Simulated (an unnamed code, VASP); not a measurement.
One calculation of TiAl3, two programs

```xyz
4
Lattice="-1.9369 1.9369 4.3384 1.9369 -1.9369 4.3384 1.9369 1.9369 -4.3384" Properties=species:S:1:pos:R:3 pbc="T T T"
Ti    0.0000    0.0000    0.0000
Al    0.0000    0.0000    4.3384
Al    0.0000    1.9369    2.1692
Al    1.9369    0.0000    2.1692
```

Alike in both runs: functional RPBE; k mesh 14 × 14 × 14; occupations gaussian, width 0.1 eV; no spin polarisation.

The unnamed code relaxed the structure, and its values are those at the end. VASP's run is a single point on that final structure, the one shown.

|  | VASP | unnamed code |
| --- | --- | --- |
| version | VASP 6.6.1 | unnamed code |
| potentials or method | VASP PAW PBE potentials, release 64 (Ti_sv, Al) | scalar-relativistic, plane waves, PAW |
| plane-wave cutoff (eV) | 520 | 420 |
| valence electrons in the cell | 21 | 21 |

|  | VASP | unnamed code | unnamed code less VASP |
| --- | --- | --- | --- |
| gap on the k mesh at the Fermi level (eV) | none | none | - |
| pressure (GPa) | -0.1 | 0.0 | +0.12 |

VASP's potentials were made for PBE, not for RPBE. A gap of «none» marks a metal or a gap that the smearing closes. The functional is the same, so the differences come from potentials, cutoffs and numerics.

Time and hardware:

|  | unnamed code | VASP |
| --- | --- | --- |
| wall time | 18 s | not given |
| run on | 5 threads | 1 core |
| processor | Intel Xeon at 2.3 GHz | Intel Xeon Platinum 8259CL (Skylake/Cascade Lake) |
| launch command | `dft run input.yaml --threads 5 --pin off --max-ram 6144MiB --backend cpu --events-out ev --progress --plain --runs-dir out` | `mpirun -np 1 vasp_std > vasp.out` |

Each run was timed once on a shared host, so it is rough. The unnamed code's time covers its whole relaxation, of 5 steps. The unnamed code was a development build.
